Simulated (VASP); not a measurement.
# Cu (Cmcm) in VASP: a series of runs, part 3 of 3

VASP 6.6.1. The steps go on from the part before.

## Step 4: Single point, PBE (normal strain along x +0.1100, normal strain along y +0.1100)

Contents of INCAR:

```
SYSTEM = Cu
ALGO     = Fast           ! electronic algorithm
EDIFF    = 1E-6           ! SCF threshold, eV
ENCUT    = 520            ! plane-wave cutoff, eV
GGA      = PE             ! functional
ISIF     = 2              ! what is computed and relaxed
ISMEAR   = 0              ! smearing method
LASPH    = .TRUE.         ! aspherical terms in the spheres
LCHARG   = .TRUE.         ! write CHGCAR
LELF     = .TRUE.         ! ELF
LREAL    = .FALSE.        ! projectors in reciprocal space
LVHAR    = .TRUE.       
LWAVE    = .FALSE.        ! write WAVECAR
NBANDS   = 18             ! bands
NELM     = 60             ! most SCF steps
PREC     = Accurate       ! precision mode
SIGMA    = 0.15           ! smearing width, eV
```

Contents of KPOINTS:

```
k-points
0
G
  18 18 18
  0 0 0
```

Contents of POSCAR:

```
Cu
1.0
    1.3748918369     -4.4742834924      0.0000000000
    1.3748918369      4.4742834924      0.0000000000
    0.0000000000      0.0000000000      2.5142119659
Cu
2
Direct
    0.1340351705      0.8659648295      0.2500000000
    0.8659648295      0.1340351705      0.7500000000
```

Potentials or basis: VASP PAW PBE potentials, release 64 (Cu).

Command:

```console
> cat potpaw_PBE.64/Cu/POTCAR > POTCAR
> mpirun -np 1 vasp_std > vasp.out
```

OUTCAR:

```text
SYSTEM = Cu
   EDIFF = 1E-6
   ENCUT = 520
   GGA = PE
   ISIF = 2
   ISMEAR = 0
   LASPH = .TRUE.
   LREAL = .FALSE.
   NELM = 60
   PREC = Accurate

 ion  position               nearest neighbor table
   1  0.134  0.866  0.250-   2 2.71   2 2.71   2 2.79   2 2.79   2 2.79   2 2.79
   2  0.866  0.134  0.750-   1 2.71   1 2.71   1 2.79   1 2.79   1 2.79   1 2.79

  LATTYP: Found a base centered orthorhombic cell.
 ALAT       =     2.7497836738
 B/A-ratio  =     3.2542803531
 C/A-ratio  =     0.9143308217

  Lattice vectors:

 A1 = (   1.3748918369,  -4.4742834924,   0.0000000000)
 A2 = (   1.3748918369,   4.4742834924,   0.0000000000)
 A3 = (   0.0000000000,   0.0000000000,   2.5142119659)

Analysis of symmetry for initial positions (statically):
=====================================================================
 Subroutine PRICEL returns:
 Original cell was already a primitive cell.

 Routine SETGRP: Setting up the symmetry group for a
 base centered orthorhombic supercell.

 Subroutine GETGRP returns: Found  8 space group operations
 (whereof  4 operations were pure point group operations)
 out of a pool of  8 trial point group operations.

The static configuration has the point symmetry C_2h.
 The point group associated with its full space group is D_2h.

Analysis of symmetry for dynamics (positions and initial velocities):
=====================================================================
 Subroutine PRICEL returns:
 Original cell was already a primitive cell.

 Routine SETGRP: Setting up the symmetry group for a
 base centered orthorhombic supercell.

 Subroutine GETGRP returns: Found  8 space group operations
 (whereof  4 operations were pure point group operations)
 out of a pool of  8 trial point group operations.

The dynamic configuration has the point symmetry C_2h.
 The point group associated with its full space group is D_2h.

 Subroutine INISYM returns: Found  8 space group operations
 (whereof  4 operations are pure point group operations),
 and found     1 'primitive' translations

[... 116 lines left out ...]
  Fermi-wavevector in a.u.,A,eV,Ry     =   1.461306  2.761467 29.054077  2.135414
  Thomas-Fermi vector in A             =   2.577653
   LORBIT       =      0    0 simple, 1 ext, 2 COOP (PROOUT), +10 PAW based schemes
   GGA     = PE    functional components
   LHFCALC =     F    Hartree Fock is set to
   AEXX    =    0.0000 exact exchange contribution
   IVDW    =     0    specifies the selected vdW correction
   LEPSILON=     F    determine dielectric tensor
   LRPA    =     F    only Hartree local field effects (RPA)
 non-spin polarized calculation
 RMM-DIIS sequential band-by-band and
 Gauss-broadening in eV      SIGMA  =   0.15
  energy-cutoff  :      520.00
  volume of cell :       30.93
 maximum number of plane-waves:       852
   NGX = 17   NGY = 17   NGZ =  9

 number of electron      21.9999997 magnetization

 Free energy of the ion-electron system (eV)
  ---------------------------------------------------
  ext. energy  EPLUGINS =         0.00000000
  ---------------------------------------------------
  free energy    TOTEN  =        -6.79848705 eV

  energy without entropy =       -6.79118401  energy(sigma->0) =       -6.79483553

 E-fermi :   4.6764     XC(G=0): -11.1883

 val. band max:        4.6738939423   @ k =   0.1667   0.0556   0.4444
 cond. band min:       4.6778591103   @ k =  -0.3889   0.1667   0.1667
 fundamental gap:      0.0039651680
 Fermi energy:         4.6764355085

 k-point     1 :       0.0000    0.0000    0.0000
  band No.  band energies     occupation
      1      -2.8469      2.00000
      2       0.7776      2.00000
      3       1.5143      2.00000
      4       1.7443      2.00000
      5       2.2401      2.00000
      6       2.5841      2.00000
[... 481 lines left out ...]
      5       2.2313      2.00000
      6       2.3118      2.00000
[... 10 lines left out ...]
     17      24.7663      0.00000
     18      24.8638      0.00000

 [... further k-points ...]

------------------------ aborting loop because EDIFF is reached ----------------------------------------

  FORCE on cell =-STRESS in cart. coord.  units (eV):
  Direction    XX          YY          ZZ          XY          YZ          ZX
  --------------------------------------------------------------------------------------
  -------------------------------------------------------------------------------------
  Total       -3.2610327     -3.2938975     -1.5063617      0.0000000      0.0000000      0.0000000
  in kB     -168.9047328   -170.6069628    -78.0217918      0.0000000      0.0000000      0.0000000
  external PRESSURE =    -139.1778291 kB  Pullay stress =       0.0000000 kB

 VOLUME and BASIS-vectors are now :
 -----------------------------------------------------------------------------
  energy-cutoff  :      520.00
  volume of cell :       30.93
      direct lattice vectors                 reciprocal lattice vectors
     1.374891837 -4.474283492  0.000000000     0.363664971 -0.111749736  0.000000000
     1.374891837  4.474283492  0.000000000     0.363664971  0.111749736  0.000000000
     0.000000000  0.000000000  2.514211966     0.000000000  0.000000000  0.397738939

 POSITION                                       TOTAL-FORCE (eV/Angst)
 -----------------------------------------------------------------------------------
      1.37489      3.27486      0.62855         0.000000     -0.170742      0.000000
      1.37489     -3.27486      1.88566         0.000000      0.170742     -0.000000
 -----------------------------------------------------------------------------------
    total drift:                                0.000000     -0.000000     -0.000000

  FREE ENERGIE OF THE ION-ELECTRON SYSTEM (eV)
  ---------------------------------------------------
  free  energy   TOTEN  =        -6.7984870549 eV

  energy  without entropy=       -6.7911840060  energy(sigma->0) =       -6.79483553
```

OSZICAR:

```text
N       E                     dE             d eps       ncg     rms          rms(c)
DAV:   1     0.127088042973E+03    0.12709E+03   -0.10429E+04 33960   0.200E+03
DAV:   2    -0.226203928863E+01   -0.12935E+03   -0.12251E+03 32818   0.277E+02
DAV:   3    -0.817880745897E+01   -0.59168E+01   -0.56496E+01 37720   0.835E+01
DAV:   4    -0.824751907203E+01   -0.68712E-01   -0.68657E-01 39648   0.952E+00
DAV:   5    -0.824848653528E+01   -0.96746E-03   -0.96743E-03 40362   0.952E-01    0.100E+01
RMM:   6    -0.776480815760E+01    0.48368E+00   -0.12127E+01 37785   0.607E+01    0.738E+00
RMM:   7    -0.679958785045E+01    0.96522E+00   -0.26652E+00 37239   0.305E+01    0.829E-01
RMM:   8    -0.679770087335E+01    0.18870E-02   -0.35871E-02 38528   0.308E+00    0.601E-02
RMM:   9    -0.679847633362E+01   -0.77546E-03   -0.91127E-03 40820   0.915E-01    0.606E-02
RMM:  10    -0.679855252792E+01   -0.76194E-04   -0.13691E-03 39696   0.627E-01    0.848E-02
RMM:  11    -0.679848029414E+01    0.72234E-04   -0.56760E-04 39944   0.349E-01    0.350E-02
RMM:  12    -0.679848687563E+01   -0.65815E-05   -0.17408E-04 46735   0.166E-01    0.107E-02
RMM:  13    -0.679849041767E+01   -0.35420E-05   -0.27152E-05 43214   0.482E-02    0.143E-02
RMM:  14    -0.679848683422E+01    0.35835E-05   -0.98706E-06 38022   0.511E-02    0.392E-04
RMM:  15    -0.679848705487E+01   -0.22066E-06   -0.18326E-06 23834   0.121E-02
   1 F= -.67984871E+01 E0= -.67948355E+01  d E =-.730305E-02
```

stdout:

```text
POSCAR found type information on POSCAR Cu
 POSCAR found :  1 types and       2 ions
 scaLAPACK will be used
 LDA part: xc-table for (Slater+PW92), standard interpolation
 POSCAR, INCAR and KPOINTS ok, starting setup
 FFT: planning ... GRIDC
 FFT: planning ... GRID_SOFT
 FFT: planning ... GRID
 WAVECAR not read
 entering main loop
WARNING in EDDRMM: call to ZHEGV failed, returncode =   6  3     16
WARNING in EDDRMM: call to ZHEGV failed, returncode =   8  4     17
WARNING in EDDRMM: call to ZHEGV failed, returncode =   8  4     17
WARNING in EDDRMM: call to ZHEGV failed, returncode =   6  3     18
```

Run time: 4.9 min. Hardware: 1 thread of Intel Xeon 6975P-C (Granite Rapids), shared host; peak memory 0.5 GiB.

Results:

```
Free energy            : -6.7985 eV
Pressure               : -13.9 GPa
Largest force          : 0.171 eV/Å
Band gap on the k mesh : zero (bands 11 and 12 overlap by 5.21 eV)
```

Forces on the atoms (eV/Å):
```
Cu   0.000 -0.171  0.000
Cu   0.000  0.171  0.000
```

Caveat: the cell differs from its parent crystal (normal strain along x +0.1100, normal strain along y +0.1100); the stress differs along the axes, from -17 to -8 GPa.

## Step 5: The runs side by side

| cell | gap on the mesh (eV) | pressure (GPa) | largest force (eV/Å) |
| --- | --- | --- | --- |
| a = 4.469, b = 4.469, c = 2.514 Å, angles 90.0, 90.0, 144.2°, 2 atoms | none | -11.4 | 0.21 |
| a = 4.661, b = 4.661, c = 2.514 Å, angles 90.0, 90.0, 147.4°, 2 atoms | none | -11.3 | 0.10 |
| a = 4.681, b = 4.681, c = 2.514 Å, angles 90.0, 90.0, 145.8°, 2 atoms | none | -13.9 | 0.17 |

Alike in all rows: task single point; level PBE; potentials or basis VASP PAW PBE potentials, release 64 (Cu); no spin polarisation; k mesh 18 × 18 × 18; cutoff (eV) 520; smearing gaussian 0.15 eV.

Caveats: the stress differs along the axes, from -16 to -6 GPa (at least some runs); the stress differs along the axes, from -16 to -7 GPa (at least some runs); the stress differs along the axes, from -17 to -8 GPa (at least some runs).

Absolute energies hang on the potentials; compare differences alone.
